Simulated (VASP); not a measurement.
Set up this calculation in VASP 6.6.1, as the native input.

```
Task                   : single point
Functional             : PBE
Dispersion             : D3(BJ)
Potentials or basis    : VASP PAW PBE potentials, release 64 (Hg, S)
Cutoff                 : 500 eV
k mesh                 : 9 × 9 × 4
Occupations            : gaussian, width 0.02 eV
Spin                   : no spin polarisation
Dipole correction      : no
Further INCAR settings : ALGO = Normal; EDIFF = 1e-06; NBANDS = 36
```

The structure of HgS lies in POSCAR:

```
HgS
1.0
    4.2653560045      0.0000000000      0.0000000000
   -2.1326780022      3.6939066561      0.0000000000
    0.0000000000      0.0000000000      9.5940780760
Hg S
3 3
Direct
    0.7345397602      0.0000000000      0.6666666667
    0.0000000000      0.7345397602      0.3333333333
    0.2654602398      0.2654602398      0.0000000000
    0.4798643960      0.0000000000      0.1666666667
    0.0000000000      0.4798643960      0.8333333333
    0.5201356040      0.5201356040      0.5000000000
```

The input as run:

INCAR

```
SYSTEM = HgS
PREC = Accurate
ENCUT = 500
EDIFF = 1E-6
ISMEAR = 0
SIGMA = 0.02
LREAL = .FALSE.
LASPH = .TRUE.
NELM = 120
ALGO = Normal
ISIF = 2
LWAVE = .FALSE.
LCHARG = .FALSE.
GGA = PE
IVDW = 12
NBANDS = 36
GGA_COMPAT = .FALSE.
```

KPOINTS

```
regular mesh
0
G
  9 9 4
  0 0 0
```

Potentials or basis: VASP PAW PBE potentials, release 64 (Hg, S).

Launch:

```sh
$ cat potpaw_PBE.64/Hg/POTCAR potpaw_PBE.64/S/POTCAR > POTCAR
$ mpirun -np 1 vasp_std > vasp.out
```

Results of the run:

```json
{
  "Pressure": "-0.7 GPa",
  "Largest force": "0.076 eV/Å",
  "Band gap on the k mesh": "1.50 eV (least direct gap 1.53 eV)",
  "Dispersion energy per atom": "-0.323 eV"
}
```

Caveat: spin-orbit coupling is left out, which moves the levels of the heavy elements.

Wall time 89 s on 1 thread of AMD EPYC 9R45 96-Core Processor (Zen 5), with other jobs on the host, peak memory 0.33 GiB.
